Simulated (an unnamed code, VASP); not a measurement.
# WSe2 in VASP and in the unnamed code

```
CELL_PARAMETERS angstrom
0.00000 3.52110 3.52110
3.52110 0.00000 3.52110
3.52110 3.52110 0.00000
ATOMIC_POSITIONS crystal
W 0.50000 0.50000 0.50000
Se 0.25000 0.25000 0.25000
Se 0.00000 0.00000 0.00000
```

Alike in both runs: task single point; functional PBE; k mesh 4 × 4 × 4; occupations gaussian, width 0.1 eV; no spin polarisation.

|  | VASP | unnamed code |
| --- | --- | --- |
| version | VASP 6.6.1 | unnamed code |
| potentials or method | VASP PAW PBE potentials, release 64 (W_sv, Se) | scalar-relativistic, plane waves, PAW |
| plane-wave cutoff (eV) | 500 | 420 |
| valence electrons in the cell | 26 | 46 |

```csv
,VASP,unnamed code,unnamed code less VASP
gap on the k mesh at the Fermi level (eV),none,none,-
pressure (GPa),-16.1,-16.1,-0.01
```

A gap of «none» marks a metal or a gap that the smearing closes. The functional is the same, so the differences come from potentials, cutoffs and numerics. VASP's potentials hold 26 valence electrons a cell and the unnamed code's 46, so a difference there can come from the potentials and not from the codes.

The k mesh is coarse, so the values compare programs but aren't converged. Neither program's run includes spin-orbit coupling.

Cost of the runs:

|  | VASP | unnamed code |
| --- | --- | --- |
| wall time | not given | 1.3 s |
| run on | 1 core | 1 thread |
| processor | Intel Xeon 8259CL | AMD EPYC 7R43 (Zen 3) |
| launch command | `mpirun -np 1 vasp_std > vasp.out` | `dft run input.yaml --threads 1 --pin off --max-ram 2560MiB --backend cpu --events-out ev --progress --plain --runs-dir out` |

Each time is that of a single run on a shared host, so it is rough. A time includes anything else that the run computed. The unnamed code was a development build. These times show the scale of the cost.
